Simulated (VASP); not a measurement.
Here is a VASP 6.6.1 calculation.

INCAR

```
SYSTEM = VN2
PREC = Accurate ; ENCUT = 600
EDIFF = 1E-7 ; ISMEAR = 0
SIGMA = 0.1 ; LREAL = .False.
LASPH = .True. ; NELM = 80
ALGO = Normal ; ISIF = 4
LWAVE = .False. ; LCHARG = .False.
GGA = PS ; IBRION = 2
NSW = 50 ; EDIFFG = -0.01
```

Contents of KPOINTS:

```
regular mesh
0
Gamma
  12 12 12
  0 0 0
```

File POSCAR:

```
VN2
1.0
   -2.1704425242      2.1704425242      2.5072712568
    2.1704425242     -2.1704425242      2.5072712568
    2.1704425242      2.1704425242     -2.5072712568
V N
2 4
Direct
    0.2500000000      0.2500000000      0.0000000000
    0.7500000000      0.7500000000      0.0000000000
    0.1135126828      0.6135126828      0.7270253656
    0.6135126828      0.8864873172      0.5000000000
    0.8864873172      0.3864873172      0.2729746344
    0.3864873172      0.1135126828      0.5000000000
```

Potentials or basis: VASP PAW PBE potentials, release 64 (V_sv, N).

Command:

```console
$ cat potpaw_PBE.64/V_sv/POTCAR potpaw_PBE.64/N/POTCAR > POTCAR
$ mpirun -np 1 vasp_std > vasp.out
```

Question: What does it give for the band gap on the k mesh?

Answer: Zero (bands 23 and 24 overlap by 0.31 eV).

The path:
| step | energy change (eV) | largest force (eV/Å) | pressure (GPa) | volume (Å³) |
| --- | --- | --- | --- | --- |
| 1 | 0.0000 | 0.1389 | -17.57 | 47.25 |
| 2 | 0.0002 | 0.1752 | -16.71 | 47.25 |
| 3 | -0.0011 | 0.0083 | -17.17 | 47.25 |
| 4 | -0.0011 | 0.0002 | -17.17 | 47.25 |

Caveat: the PAW data sets were made with another functional, which shifts forces and pressure a little; the run has no spin polarisation. With open d or f shells a metallic result of PBEsol can be an artefact of self-interaction; +U or a hybrid may open a gap.

Cost: the PBEsol cell relaxation behind this (6 atoms in its input) took 14 min of wall time on one MPI rank of virtual AMD Turin. The host was shared, so the time is rough.
